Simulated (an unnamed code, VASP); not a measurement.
GaN in VASP and in the unnamed code

INCAR

```
  PREC = Accurate
  ENCUT = 520
  EDIFF = 1E-6
  ISMEAR = -1
  SIGMA = 0.02
  LREAL = F
  LASPH = T
  NELM = 100
  ALGO = Normal
  ISIF = 2
  LWAVE = F
  LCHARG = F
  LDIPOL = T
  IDIPOL = 3
  DIPOL = 0.5 0.5 0.500
  GGA = PE
  NBANDS = 46
```

KPOINTS

```
regular mesh
0
Gamma
  8 5 1
```

POSCAR

```
GaN
1.0
    3.2181862426      0.0000000000      0.0000000000
    0.0000000000      5.2428332618      0.0000000000
    0.0000000000      0.0000000000     19.7160000000
Ga N
4 4
Direct
    0.0000000000      0.0842861421      0.4225309791
    0.5000000000      0.5593129056      0.4417519546
    0.5000000000      0.0593143485      0.5582483691
    0.0000000000      0.5842863222      0.5774695240
    0.0000000000      0.4291177495      0.4065356526
    0.5000000000      0.9272813583      0.4507934409
    0.5000000000      0.4272826548      0.5492061630
    0.0000000000      0.9291185190      0.5934639166
```

Input for the unnamed code:

```yaml
crystal:
  lattice:
    - [3.2181862426, 0.0, 0.0]
    - [0.0, 5.2428332618, 0.0]
    - [0.0, 0.0, 19.716]
  atoms:
    - { symbol: Ga, position: [0.0, 0.0842861421, 0.4225309791] }
    - { symbol: "N", position: [0.0, 0.4291177495, 0.4065356526] }
    - { symbol: Ga, position: [0.5, 0.5593129056, 0.4417519546] }
    - { symbol: "N", position: [0.5, 0.9272813583, 0.4507934409] }
    - { symbol: Ga, position: [0.5, 0.0593143485, 0.5582483691] }
    - { symbol: "N", position: [0.5, 0.4272826548, 0.549206163] }
    - { symbol: Ga, position: [0.0, 0.5842863222, 0.577469524] }
    - { symbol: "N", position: [0.0, 0.929118519, 0.5934639166] }
  periodic: [true, true, false]
kpoints:
  mp_grid: { grid: [8, 5, 1] }
scf:
  occupations: { method: fermi_dirac, width: 0.02 }
hamiltonian:
  xc: pbe
  pseudopotentials: { kind: all_electron, lapw: { basis_error: 0.001 } }
output:
  forces: true
  stress: true
  eigenvalues: true
```

Alike in both runs: task single point; functional PBE; k mesh 8 × 5 × 1; occupations fermi-dirac, width 0.02 eV; no spin polarisation.

|  | VASP | unnamed code |
| --- | --- | --- |
| version | VASP 6.6.1 | unnamed code |
| potentials or method | VASP PAW PBE potentials, release 64 (Ga_d, N), cutoff 520 eV | all-electron LAPW, scalar-relativistic |

```tsv
	VASP	unnamed code	unnamed code less VASP
gap on the k mesh at the Fermi level (eV)	1.79	1.81	+0.015
rms of the force components (eV/Å)	0.012	0.004	-0.0081
```

The unnamed code ran all-electron here, and VASP with PAW potentials. The unnamed code's warnings: slab cell height set, structure snapped to symmetry.

How long it took:

- unnamed code: 205 s of wall time on 3 threads of an Intel Xeon Platinum 8488C (Sapphire Rapids), started by `dft run input.yaml --threads 3 --pin off --max-ram 8192MiB --backend cpu --events-out ev --progress --plain --runs-dir out`.

Each time is that of a single run on a shared host, so it is rough. A time includes anything else that the run computed. The unnamed code was a development build.
